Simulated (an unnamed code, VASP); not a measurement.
# One calculation of TiSnS4, two programs

INCAR

```
SYSTEM = TiSnS4
PREC = Accurate
ENCUT = 500
EDIFF = 1E-7
ISMEAR = 0
SIGMA = 0.15
LREAL = .False.
LASPH = .True.
NELM = 200
ALGO = Normal
ISIF = 3
LWAVE = .False.
LCHARG = .False.
ISPIN = 2
MAGMOM = 1 0 0 0 0 0
LORBIT = 11
LMAXMIX = 4
GGA = PE
IBRION = 2
NSW = 36
EDIFFG = -0.08
GGA_COMPAT = .False.
NELMIN = 4
```

KPOINTS

```
Automatic mesh
0
Gamma
  2 2 2
  0 0 0
```

Contents of POSCAR:

```
TiSnS4
1.0
    3.5578753400     -4.0823409900      0.0000000000
    3.5578753400      4.0823409900      0.0000000000
    0.0000000000      0.0000000000      5.4870277400
Ti Sn S
1 1 4
Direct
    0.0000000000      0.0000000000      0.5000000000
    0.5000000000      0.5000000000      0.5000000000
    0.7423538100      0.2576461900      0.0000000000
    0.2576461900      0.7423538100      0.0000000000
    0.5000000000      0.5000000000      0.0000000000
    0.0000000000      0.0000000000      0.0000000000
```

Input for the unnamed code:

```yaml
crystal:
  lattice:
    - [3.55787534, -4.08234099, 0.0]
    - [3.55787534, 4.08234099, 0.0]
    - [0.0, 0.0, 5.48702774]
  atoms:
    - { symbol: Ti, position: [0.0, 0.0, 0.5], spin: 1.0 }
    - { symbol: Sn, position: [0.5, 0.5, 0.5] }
    - { symbol: S, position: [0.74235381, 0.25764619, 0.0] }
    - { symbol: S, position: [0.25764619, 0.74235381, 0.0] }
    - { symbol: S, position: [0.5, 0.5, 0.0] }
    - { symbol: S, position: [0.0, 0.0, 0.0] }
basis:
  ecutwfc: 420
kpoints:
  mp_grid: { grid: [2, 2, 2] }
hamiltonian:
  xc: pbe
scf:
  occupations: { method: gaussian, width: 0.15 }
  lower_state_search: "off"
output:
  forces: true
  stress: true
  eigenvalues: true
  populations: true
magnetization:
  spin_polarized: true
relax:
  adjacent_minimum: "off"
  f_tol: 0.08
  max_steps: 16
  cell: { stress_tol: 0.8 }
```

Alike in both runs: task relaxation of cell and atoms; functional PBE; k mesh 2 × 2 × 2; occupations gaussian, width 0.15 eV; collinear spin.

|  | VASP | unnamed code |
| --- | --- | --- |
| version | VASP 6.6.1 | unnamed code |
| potentials or method | VASP PAW PBE potentials, release 64 (Ti_sv, Sn_d, S) | scalar-relativistic, plane waves, PAW |
| plane-wave cutoff (eV) | 500 | 420 |
| valence electrons in the cell | 50 | 50 |

|  | VASP | unnamed code | unnamed code less VASP |
| --- | --- | --- | --- |
| gap on the k mesh at the Fermi level, each at its own relaxed structure (eV) | none | none | - |
| net moment per atom (μB) | 0.27 | 0.27 | -0.003 |
| size of the moment on the site where the two differ most (μB) | 1.20 | 1.05 | -0.147 |
| relaxed volume (Å³/atom) | 24.36 | 24.29 | -0.076 |
| relaxed length of the cell vector where the two differ most in proportion (Å) | 5.831 | 5.818 | -0.0124 |

Site moments also hang on the region over which each program counts them. A gap of «none» marks a metal or a gap that the smearing closes.

The k mesh is coarse, so the values compare programs but aren't converged.

How long it took:

|  | unnamed code | VASP |
| --- | --- | --- |
| wall time | 43 s | not given |
| run on | 1 thread | 1 core |
| processor | Intel Xeon Platinum 8488C (Sapphire Rapids) | virtual AMD Turin |
| launch command | `dft run input.yaml --threads 1 --pin off --max-ram 2560MiB --backend cpu --events-out ev --progress --plain --runs-dir out` | `mpirun -np 1 vasp_std > vasp.out` |

Each time is that of a single run on a host shared with other jobs, which can slow it. The unnamed code's time covers its whole relaxation, of 8 steps. The unnamed code was a development build.
